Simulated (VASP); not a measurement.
# CuO (P-1) in VASP: settings compared

Aim: see how the results for CuO move with the level of theory and the settings. Levels: r2SCAN-based global hybrid with 35 % exact exchange, r2SCAN-based global hybrid with 50 % exact exchange, PBE, PBEsol+U. Tasks: single point, relaxation of cell and atoms.

Everything below comes from runs of VASP 6.6.1. Logs are shortened: lines on timing, memory, paths and dates and some standing lists are left out, and cuts for length are marked.

## Step 1: The cell of the first run

The typed cell holds 4 atoms: a = 2.880 Å, b = 2.880 Å, c = 5.176 Å, α = 89.81°, β = 89.81°, γ = 89.22°.

## Step 2: Single point, r2SCAN-based global hybrid with 35 % exact exchange

The input, POSCAR:

```
CuO
1.0
    2.8795009639      0.0000000000      0.0000000000
    0.0390727580      2.8792794796      0.0000000000
    0.0174953863      0.0172449008      5.1763391994
Cu O
2 2
Direct
    0.0000000000      0.5000000000      0.0000000000
    0.5000000000      0.0000000000      0.5000000000
    0.9984239700      0.0016717800      0.7498871000
    0.0015760300      0.9983282200      0.2501129000
```

The input, INCAR.step1:

```
SYSTEM = CuO
PREC = Accurate
ENCUT = 520
EDIFF = 1E-5
ISMEAR = -1
SIGMA = 0.05
LREAL = .False.
LASPH = .True.
NELM = 80
ALGO = Normal
ISIF = 2
LWAVE = .True.
NBANDS = 25
GGA = PE
KPAR = 2
```

The input, INCAR.step2:

```
SYSTEM = CuO
PREC = Accurate
ENCUT = 520
EDIFF = 1E-6
ISMEAR = -1
SIGMA = 0.05
LREAL = .False.
LASPH = .True.
NELM = 80
ALGO = Normal
ISIF = 2
LWAVE = .False.
LCHARG = .True.
METAGGA = R2SCAN
LHFCALC = .True.
AEXX = 0.35
LMIXTAU = .True.
PRECFOCK = Normal
LVHAR = .True.
NBANDS = 25
ISTART = 1
KPAR = 2
```

The input, KPOINTS:

```
regular mesh
0
Gamma
  5 5 3
  0 0 0
```

Potentials or basis: VASP PAW PBE potentials, release 64 (Cu, O).

Run with:

```bash
$ cat potpaw_PBE.64/Cu/POTCAR potpaw_PBE.64/O/POTCAR > POTCAR
$ cp INCAR.step1 INCAR
$ mpirun -np 2 vasp_std > vasp.out
$ cp INCAR.step2 INCAR
$ mpirun -np 2 vasp_std > vasp.out
```

OUTCAR:

```text
SYSTEM = CuO
   PREC = Accurate
   ENCUT = 520
   EDIFF = 1E-6
   ISMEAR = -1
   LREAL = .False.
   LASPH = .True.
   NELM = 80
   ISIF = 2
   METAGGA = R2SCAN
   LHFCALC = .True.
   AEXX = 0.35
   PRECFOCK = Normal
   ISTART = 1

 ion  position               nearest neighbor table
   1  0.000  0.500  0.000-   3 1.94   4 1.94   3 1.94   4 1.94
   2  0.500  0.000  0.500-   3 1.94   4 1.94   4 1.94   3 1.94
   3  0.998  0.002  0.750-   2 1.94   2 1.94   1 1.94   1 1.94
   4  0.002  0.998  0.250-   2 1.94   2 1.94   1 1.94   1 1.94

  LATTYP: Found a base centered monoclinic cell.
 ALAT       =    11.1169163425
 B/A-ratio  =     0.3638182808
 C/A-ratio  =     0.4656324948
 COS(beta)  =    -0.9295148209

  Lattice vectors:

 A1 = (   2.8620055776,  -0.0172449008,  -5.1763391994)
 A2 = (   0.0215773717,   2.8620345788,  -5.1763391994)
 A3 = (   0.0174953863,   0.0172449008,   5.1763391994)

Analysis of symmetry for initial positions (statically):
=====================================================================
 Subroutine PRICEL returns:
 Original cell was already a primitive cell.

 Routine SETGRP: Setting up the symmetry group for a
 base centered monoclinic supercell.

 Subroutine GETGRP returns: Found  2 space group operations
 (whereof  2 operations were pure point group operations)
 out of a pool of  4 trial point group operations.

The static configuration has the point symmetry S_2 .

Analysis of symmetry for dynamics (positions and initial velocities):
=====================================================================
 Subroutine PRICEL returns:
 Original cell was already a primitive cell.

 Routine SETGRP: Setting up the symmetry group for a
 base centered monoclinic supercell.

 Subroutine GETGRP returns: Found  2 space group operations
 (whereof  2 operations were pure point group operations)
 out of a pool of  4 trial point group operations.

The dynamic configuration has the point symmetry S_2 .

 Subroutine INISYM returns: Found  2 space group operations
 (whereof  2 operations are pure point group operations),
 and found     1 'primitive' translations

----------------------------------------------------------------------------------------

                                     Primitive cell

  volume of cell :      42.9164

  direct lattice vectors                    reciprocal lattice vectors
     2.879500964  0.000000000  0.000000000     0.347282398 -0.004712735 -0.001158071
     0.039072758  2.879279480  0.000000000     0.000000000  0.347309112 -0.001157055
     0.017495386  0.017244901  5.176339199     0.000000000  0.000000000  0.193186722

  length of vectors
     2.879500964  2.879544582  5.176397491     0.347316304  0.347311040  0.193186722

  position of ions in fractional coordinates (direct lattice)
     1.000000000  0.500000000  0.000000000
     0.500000000  0.000000000  0.500000000
     0.998423970  0.001671780  0.749887100
     0.001576030  0.998328220  0.250112900

  ion indices of the primitive-cell ions
   primitive index   ion index
                 1           1
                 2           2
                 3           3
                 4           4

----------------------------------------------------------------------------------------

 KPOINTS: regular mesh

Automatic generation of k-mesh.
 Grid dimensions read from file:
 generate k-points for:    5    5    3

 Generating k-lattice:

  Cartesian coordinates                     Fractional coordinates (reciprocal lattice)
     0.069456480 -0.000942547 -0.000231614     0.200000000 -0.000000000  0.000000000
     0.000000000  0.069461822 -0.000231411     0.000000000  0.200000000  0.000000000
     0.000000000  0.000000000  0.064395574     0.000000000  0.000000000  0.333333333

  Length of vectors
     0.069463261  0.069462208  0.064395574

  Shift w.r.t. Gamma in fractional coordinates (k-lattice)
     0.000000000  0.000000000  0.000000000

 Subroutine IBZKPT returns following result:
 ===========================================

 Found     38 irreducible k-points:

 Following reciprocal coordinates:
            Coordinates               Weight
  0.000000  0.000000  0.000000      1.000000
  0.200000  0.000000 -0.000000      2.000000
  0.000000 -0.200000  0.000000      2.000000
  0.400000  0.000000 -0.000000      2.000000
  0.000000 -0.400000  0.000000      2.000000
  0.200000  0.200000  0.000000      2.000000
[... 16 lines left out ...]
  0.200000  0.200000  0.333333      2.000000
  0.400000  0.200000  0.333333      2.000000
 [... further k-points ...]
   k-points           NKPTS =     38   k-points in BZ     NKDIM =     75   number of bands    NBANDS=     25
   number of dos      NEDOS =    301   number of ions     NIONS =      4
   total plane-waves  NPLWV =  23040
   dimension x,y,z NGX =    24 NGY =   24 NGZ =   40
   dimension x,y,z NGXF=    48 NGYF=   48 NGZF=   80
   ions per type =               2   2
   NGX,Y,Z   is equivalent  to a cutoff of  13.86, 13.86, 12.85 a.u.
   NGXF,Y,Z  is equivalent  to a cutoff of  27.71, 27.71, 25.69 a.u.
 SYSTEM =  CuO
   PREC   = accura    normal or accurate (medium, high low for compatibility)
   ISTART =      1    job   : 0-new  1-cont  2-samecut
   ICHARG =      0    charge: 1-file 2-atom 10-const
   ISPIN  =      1    spin polarized calculation?
   LNONCOLLINEAR =      F non collinear calculations
   LSORBIT =      F    spin-orbit coupling
   LASPH  =      T    aspherical Exc in radial PAW
   ENCUT  =  520.0 eV  38.22 Ry    6.18 a.u.   5.35  5.35  9.62*2*pi/ulx,y,z
   NELM   =     80;   NELMIN=  2; NELMDL=  0     # of ELM steps
   EDIFF  = 0.1E-05   stopping-criterion for ELM
   LREAL  =      F    real-space projection
   EDIFFG = 0.1E-04   stopping-criterion for IOM
   NSW    =      0    number of steps for IOM
   IBRION =     -1    ionic relax: 0-MD 1-quasi-New 2-CG
   NFREE  =      0    steps in history (QN), initial steepest desc. (CG)
   ISIF   =      2    stress and relaxation
   ISYM   =      3    0-nonsym 1-usesym 2-fastsym
   POTIM  = 0.5000    time-step for ionic-motion
   TEBEG  =    0.0;   TEEND  =   0.0 temperature during run
   PSTRESS=    0.0 pullay stress
   NELECT =      34.0000    total number of electrons
   NUPDOWN=      -1.0000    fix difference up-down
   EMIN   =  10.00;   EMAX   =-10.00  energy-range for DOS
   EFERMI =   0.00;   METHOD = LEGACY
   ISMEAR =    -1;   SIGMA  =   0.05  broadening in eV -4-tet -1-fermi 0-gaus
   EFERMI_NEDOS =   21; number of points for ismear=-14 and -15
   IALGO  =     38    algorithm
   IMIX   =      1    mixing-type and parameters
     AMIX     =   0.40;   BMIX     =  1.00
     AMIX_MAG =   1.60;   BMIX_MAG =  1.00
  volume/ion in A,a.u.               =      10.73        72.40
  Fermi-wavevector in a.u.,A,eV,Ry     =   1.514816  2.862587 31.220846  2.294667
  Thomas-Fermi vector in A             =   2.624423
   LORBIT       =      0    0 simple, 1 ext, 2 COOP (PROOUT), +10 PAW based schemes
   METAGGA = R2SCAN    functional components
   LHFCALC =     T    Hartree Fock is set to
   PRECFOCK=normal    Normal, Fast or Accurate (Low or Medium for compatibility)
   ENCUT4O =  -1.0   cutoff for four orbital integrals eV
   NKREDX  =     1    reduce k-point grid by
   NKREDY  =     1    reduce k-point grid by
   NKREDZ  =     1    reduce k-point grid by
   AEXX    =    0.3500 exact exchange contribution
   HFSCREEN=    0.0000 screening length (either q_TF or 0.3 A-1)
   HFSCREENC=   0.0000 screening length for correlation (either q_TF or 0.3 A-1)
   ENCUTFOCK=  -1.0 apply spherical cutoff to Coloumb kernel
   IVDW    =     0    specifies the selected vdW correction
   LEPSILON=     F    determine dielectric tensor
   LRPA    =     F    only Hartree local field effects (RPA)
 non-spin polarized calculation
  energy-cutoff  :      520.00
  volume of cell :       42.92
 maximum number of plane-waves:      1170
 NGX is ok and might be reduce to    24

 number of electron      33.9999981 magnetization

 Free energy of the ion-electron system (eV)
  ---------------------------------------------------
  ext. energy  EPLUGINS =         0.00000000
  ---------------------------------------------------
  free energy    TOTEN  =       -37.91380003 eV

  energy without entropy =      -37.91192345  energy(sigma->0) =      -37.91286174

 E-fermi :   4.8480     XC(G=0):  -8.3651

 val. band max:        4.3716057689   @ k =   0.4000   0.2000  -0.3333
 cond. band min:       4.8481739979   @ k =  -0.2000  -0.4000   0.3333
 fundamental gap:      0.4765682290
 Fermi energy:         4.8479925830

 k-point     1 :       0.0000    0.0000    0.0000
  band No.  band energies     occupation
      1     -19.9125      2.00000
      2     -18.5376      2.00000
      3      -6.2525      2.00000
      4      -3.2393      2.00000
      5      -3.2138      2.00000
      6      -2.1982      2.00000
[... 17 lines left out ...]
     24      22.3165      0.00000
     25      22.5121      0.00000

 k-point     2 :       0.2000    0.0000   -0.0000
  band No.  band energies     occupation
      1     -19.6879      2.00000
      2     -18.4663      2.00000
      3      -5.8584      2.00000
      4      -3.4866      2.00000
      5      -3.0656      2.00000
      6      -3.0188      2.00000
[... 17 lines left out ...]
     24      22.6308      0.00000
     25      22.7074      0.00000

 k-point     3 :       0.0000   -0.2000    0.0000
  band No.  band energies     occupation
      1     -19.6884      2.00000
      2     -18.4658      2.00000
      3      -5.8609      2.00000
      4      -3.4824      2.00000
      5      -3.0768      2.00000
      6      -3.0124      2.00000
[... 552 lines left out ...]
 k-point    23 :       0.2000    0.2000    0.3333
  band No.  band energies     occupation
      1     -19.2331      2.00000
      2     -18.6987      2.00000
      3      -4.7543      2.00000
      4      -3.7537      2.00000
      5      -3.1640      2.00000
      6      -2.9300      2.00000
[... 17 lines left out ...]
     24      19.7554      0.00000
     25      21.7199      0.00000

 k-point    24 :       0.4000    0.2000    0.3333
  band No.  band energies     occupation
      1     -18.9258      2.00000
      2     -18.4898      2.00000
      3      -4.4259      2.00000
      4      -4.3753      2.00000
      5      -3.6822      2.00000
      6      -3.3800      2.00000
[... 17 lines left out ...]
     24      20.4087      0.00000
     25      21.9403      0.00000

 [... further k-points ...]

------------------------ aborting loop because EDIFF is reached ----------------------------------------

  FORCE on cell =-STRESS in cart. coord.  units (eV):
  Direction    XX          YY          ZZ          XY          YZ          ZX
  --------------------------------------------------------------------------------------
  -------------------------------------------------------------------------------------
  Total       -0.6807987     -0.6270779     -1.4612806      0.0043479      0.0757650      0.0672807
  in kB      -25.4159001    -23.4103695    -54.5532244      0.1623192      2.8284934      2.5117534
  external PRESSURE =     -34.4598313 kB  Pullay stress =       0.0000000 kB

 VOLUME and BASIS-vectors are now :
 -----------------------------------------------------------------------------
  energy-cutoff  :      520.00
  volume of cell :       42.92
      direct lattice vectors                 reciprocal lattice vectors
     2.879500964  0.000000000  0.000000000     0.347282398 -0.004712735 -0.001158071
     0.039072758  2.879279480  0.000000000     0.000000000  0.347309112 -0.001157055
     0.017495386  0.017244901  5.176339199     0.000000000  0.000000000  0.193186722

 POSITION                                       TOTAL-FORCE (eV/Angst)
 -----------------------------------------------------------------------------------
      0.01954      1.43964      0.00000        -0.000000      0.000000      0.000000
      1.44850      0.00862      2.58817        -0.000000      0.000000      0.000000
      2.88815      0.01775      3.88167        -0.007120      0.027251     -0.025572
      0.04792      2.87878      1.29467         0.007120     -0.027251      0.025572
 -----------------------------------------------------------------------------------
    total drift:                                0.000001      0.000000      0.000002

  FREE ENERGIE OF THE ION-ELECTRON SYSTEM (eV)
  ---------------------------------------------------
  free  energy   TOTEN  =       -37.9138000298 eV

  energy  without entropy=      -37.9119234545  energy(sigma->0) =      -37.91286174
```

It took 29 min on 2 MPI ranks of Intel Xeon 6975P-C (Granite Rapids), shared host; peak memory 0.2 GiB.

What came out:

- Free energy: -37.9138 eV
- Pressure: -3.4 GPa
- Largest force: 0.038 eV/Å
- Band gap on the k mesh: zero (bands 17 and 18 overlap by 2.00 eV)

Forces on the atoms (eV/Å):
```
Cu   0.000  0.000  0.000
Cu   0.000  0.000  0.000
O   -0.007  0.027 -0.026
O    0.007 -0.027  0.026
```

Caveat: the k points lie up to 0.44 Å⁻¹ apart, too coarse for converged energies and pressures of a metal; the PAW data sets were made with another functional, which shifts forces and pressure a little.

(Continued in part 2 of 2.)

The gap in the log of VASP goes by the Fermi energy; the results here count the filled bands.